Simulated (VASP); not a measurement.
# Pd (Fm-3m) in VASP: single point with PBEsol+D3(BJ)

Aim: the single point of Pd with PBEsol+D3(BJ).

Everything below comes from runs of VASP 6.6.1. Logs are shortened: lines on timing, memory, paths and dates and some standing lists are left out, and cuts for length are marked.

## Step 1: The cell of the first run

The structure is cubic, space group Fm-3m (No. 225). Conventional cell: a = 3.832 Å, b = 3.832 Å, c = 3.832 Å, α = 90.00°, β = 90.00°, γ = 90.00°. Within 3.6 Å of Pd (site symmetry m-3m) lie 12 Pd at 2.71 Å.

## Step 2: Single point, PBEsol+D3(BJ)

The input, INCAR:

```
PREC = Accurate ; ENCUT = 500
EDIFF = 1E-6 ; ISMEAR = 0
SIGMA = 0.1 ; LREAL = F
LASPH = T ; NELM = 120
ALGO = Normal ; ISIF = 2
LWAVE = F ; LCHARG = T
GGA = PS ; IVDW = 12
LELF = T ; LVHAR = T
NBANDS = 11 ; GGA_COMPAT = F
```

The input, KPOINTS:

```
Automatic mesh
0
Gamma
  18 18 18
```

The input, POSCAR:

```
Pd
1.0
    0.0000000000      1.9159071116      1.9159071116
    1.9159071116      0.0000000000      1.9159071116
    1.9159071116      1.9159071116      0.0000000000
Pd
1
Direct
    0.0000000000      0.0000000000      0.0000000000
```

Potentials or basis: VASP PAW PBE potentials, release 64 (Pd).

The run is started by

```console
$ cat potpaw_PBE.64/Pd/POTCAR > POTCAR
$ mpirun -np 1 vasp_std > vasp.out
```

OUTCAR:

```text
PREC = Accurate
   ENCUT = 500
   EDIFF = 1E-6
   ISMEAR = 0
   LREAL = F
   LASPH = T
   NELM = 120
   ISIF = 2
   GGA = PS
   IVDW = 12
 IVDW          = 12

 ion  position               nearest neighbor table
   1  0.000  0.000  0.000-

  LATTYP: Found a face centered cubic cell.
 ALAT       =     3.8318142232

  Lattice vectors:

 A1 = (   0.0000000000,   1.9159071116,   1.9159071116)
 A2 = (   1.9159071116,   0.0000000000,   1.9159071116)
 A3 = (   1.9159071116,   1.9159071116,   0.0000000000)

Analysis of symmetry for initial positions (statically):
=====================================================================
 Subroutine PRICEL returns:
 Original cell was already a primitive cell.

 Routine SETGRP: Setting up the symmetry group for a
 face centered cubic supercell.

 Subroutine GETGRP returns: Found 48 space group operations
 (whereof 48 operations were pure point group operations)
 out of a pool of 48 trial point group operations.

The static configuration has the point symmetry O_h .

Analysis of symmetry for dynamics (positions and initial velocities):
=====================================================================
 Subroutine PRICEL returns:
 Original cell was already a primitive cell.

 Routine SETGRP: Setting up the symmetry group for a
 face centered cubic supercell.

 Subroutine GETGRP returns: Found 48 space group operations
 (whereof 48 operations were pure point group operations)
 out of a pool of 48 trial point group operations.

The dynamic configuration has the point symmetry O_h .

 Subroutine INISYM returns: Found 48 space group operations
 (whereof 48 operations are pure point group operations),
 and found     1 'primitive' translations

----------------------------------------------------------------------------------------

                                     Primitive cell

  volume of cell :      14.0654

  direct lattice vectors                    reciprocal lattice vectors
     0.000000000  1.915907112  1.915907112    -0.260972986  0.260972986  0.260972986
     1.915907112  0.000000000  1.915907112     0.260972986 -0.260972986  0.260972986
     1.915907112  1.915907112  0.000000000     0.260972986  0.260972986 -0.260972986

  length of vectors
     2.709501821  2.709501821  2.709501821     0.452018471  0.452018471  0.452018471

  position of ions in fractional coordinates (direct lattice)
     0.000000000  0.000000000  0.000000000

  ion indices of the primitive-cell ions
   primitive index   ion index
                 1           1
[... 78 lines left out ...]
   ISIF   =      2    stress and relaxation
   ISYM   =      2    0-nonsym 1-usesym 2-fastsym
   POTIM  = 0.5000    time-step for ionic-motion
   TEBEG  =    0.0;   TEEND  =   0.0 temperature during run
   PSTRESS=    0.0 pullay stress
   NELECT =      10.0000    total number of electrons
   NUPDOWN=      -1.0000    fix difference up-down
   EMIN   =  10.00;   EMAX   =-10.00  energy-range for DOS
   EFERMI =   0.00;   METHOD = LEGACY
   ISMEAR =     0;   SIGMA  =   0.10  broadening in eV -4-tet -1-fermi 0-gaus
   EFERMI_NEDOS =   21; number of points for ismear=-14 and -15
   IALGO  =     38    algorithm
   IMIX   =      4    mixing-type and parameters
     AMIX     =   0.40;   BMIX     =  1.00
     AMIX_MAG =   1.60;   BMIX_MAG =  1.00
  volume/ion in A,a.u.               =      14.07        94.92
  Fermi-wavevector in a.u.,A,eV,Ry     =   1.461135  2.761145 29.047294  2.134916
  Thomas-Fermi vector in A             =   2.577502
   LORBIT       =      0    0 simple, 1 ext, 2 COOP (PROOUT), +10 PAW based schemes
   GGA     = PS    functional components
   LHFCALC =     F    Hartree Fock is set to
   AEXX    =    0.0000 exact exchange contribution
   IVDW    =    12    specifies the selected vdW correction
   LEPSILON=     F    determine dielectric tensor
   LRPA    =     F    only Hartree local field effects (RPA)
 non-spin polarized calculation
 Gauss-broadening in eV      SIGMA  =   0.10
  energy-cutoff  :      500.00
  volume of cell :       14.07
 maximum number of plane-waves:       369
   NGX =  9   NGY =  9   NGZ =  9

 number of electron      10.0000005 magnetization

 Free energy of the ion-electron system (eV)
  ---------------------------------------------------
  ext. energy  EPLUGINS =         0.00000000
  ---------------------------------------------------
  free energy    TOTEN  =        -5.95929846 eV

  energy without entropy =       -5.94835402  energy(sigma->0) =       -5.95382624

 E-fermi :  10.4536     XC(G=0): -13.6777

 val. band max:       10.4534824943   @ k =  -0.4444   0.3889   0.1111
 cond. band min:      10.4546257695   @ k =  -0.3333   0.0556   0.0000
 fundamental gap:      0.0011432751
 Fermi energy:        10.4535883752

 k-point     1 :       0.0000    0.0000    0.0000
  band No.  band energies     occupation
      1       2.8290      2.00000
      2       7.3674      2.00000
      3       7.3674      2.00000
      4       7.3674      2.00000
      5       9.1321      2.00000
      6       9.1321      2.00000
      7      27.5834      0.00000
      8      32.6286      0.00000
      9      32.6286      0.00000
     10      32.6286      0.00000
     11      36.3723      0.00000
[... 309 lines left out ...]
 k-point    24 :      -0.2222    0.0556    0.0000
  band No.  band energies     occupation
      1       4.6035      2.00000
      2       7.1120      2.00000
      3       7.7172      2.00000
      4       7.7563      2.00000
      5       8.9913      2.00000
      6       9.5633      2.00000
      7      25.7050      0.00000
      8      28.7932      0.00000
      9      33.1515      0.00000
     10      35.3981      0.00000
     11      35.8923      0.00000

 [... further k-points ...]

------------------------ aborting loop because EDIFF is reached ----------------------------------------

 Edisp (eV)   -0.65245

 E8    (eV) :    -0.4356

  FORCE on cell =-STRESS in cart. coord.  units (eV):
  Direction    XX          YY          ZZ          XY          YZ          ZX
  --------------------------------------------------------------------------------------
  -------------------------------------------------------------------------------------
  Total      -0.02764    -0.02764    -0.02764     0.00000     0.00000    -0.00000
  in kB      -3.14829    -3.14829    -3.14829     0.00000     0.00000    -0.00000
  external pressure =       -3.15 kB  Pullay stress =        0.00 kB

 VOLUME and BASIS-vectors are now :
 -----------------------------------------------------------------------------
  energy-cutoff  :      500.00
  volume of cell :       14.07
      direct lattice vectors                 reciprocal lattice vectors
     0.000000000  1.915907112  1.915907112    -0.260972986  0.260972986  0.260972986
     1.915907112  0.000000000  1.915907112     0.260972986 -0.260972986  0.260972986
     1.915907112  1.915907112  0.000000000     0.260972986  0.260972986 -0.260972986

 POSITION                                       TOTAL-FORCE (eV/Angst)
 -----------------------------------------------------------------------------------
      0.00000      0.00000      0.00000        -0.000000     -0.000000     -0.000000
 -----------------------------------------------------------------------------------
    total drift:                                0.000000      0.000000      0.000000

  FREE ENERGIE OF THE ION-ELECTRON SYSTEM (eV)
  ---------------------------------------------------
  free  energy   TOTEN  =        -6.6117466169 eV

  energy  without entropy=       -6.6008021715  energy(sigma->0) =       -6.60627439
```

OSZICAR:

```text
N       E                     dE             d eps       ncg     rms          rms(c)
DAV:   1     0.408542884688E+02    0.40854E+02   -0.50366E+03  4346   0.826E+02
DAV:   2    -0.580195142519E+01   -0.46656E+02   -0.45078E+02  4805   0.182E+02
DAV:   3    -0.634994984388E+01   -0.54800E+00   -0.54661E+00  5211   0.211E+01
DAV:   4    -0.635198701691E+01   -0.20372E-02   -0.20370E-02  5237   0.135E+00
DAV:   5    -0.635200634437E+01   -0.19327E-04   -0.19328E-04  5594   0.120E-01    0.951E+00
DAV:   6    -0.597923490484E+01    0.37277E+00   -0.14303E+00  5322   0.985E+00    0.431E+00
DAV:   7    -0.596461079187E+01    0.14624E-01   -0.54332E-02  5776   0.151E+00    0.213E+00
DAV:   8    -0.595938085075E+01    0.52299E-02   -0.29449E-03  5356   0.548E-01    0.147E-01
DAV:   9    -0.595929306272E+01    0.87788E-04   -0.38250E-04  5524   0.168E-01    0.158E-02
DAV:  10    -0.595929915365E+01   -0.60909E-05   -0.45548E-06  5465   0.175E-02    0.131E-02
DAV:  11    -0.595929846346E+01    0.69019E-06   -0.61459E-08  3714   0.256E-03
   1 F= -.66117466E+01 E0= -.66062744E+01  d E =-.109444E-01
```

It took 25 s on 1 thread of Intel Xeon 8481C, shared host; peak memory 0.16 GiB.

What came out:

```yaml
Free_energy: -6.6117 eV
Pressure: -0.3 GPa
Band_gap_on_the_k_mesh: zero (bands 5 and 6 overlap by 1.72 eV)
Dispersion_energy_per_atom: -0.652 eV
```

Levels at points of the mesh, in eV from the Fermi level:
```
           k point  band 2  band 3  band 4  band 5  band 6  band 7  band 8  band 9
(0.00, 0.00, 0.00)   -3.09   -3.09   -3.09   -1.32   -1.32   17.13   22.18   22.18
(0.50, 0.00, 0.00)   -3.14   -3.14   -0.02   -0.02    0.81    7.65   16.50   21.47
(0.50, 0.50, 0.00)   -5.54   -0.04    0.32    0.32    3.24   11.22   13.36   13.36
```

Caveat: the PAW data sets were made with another functional, which shifts forces and pressure a little.
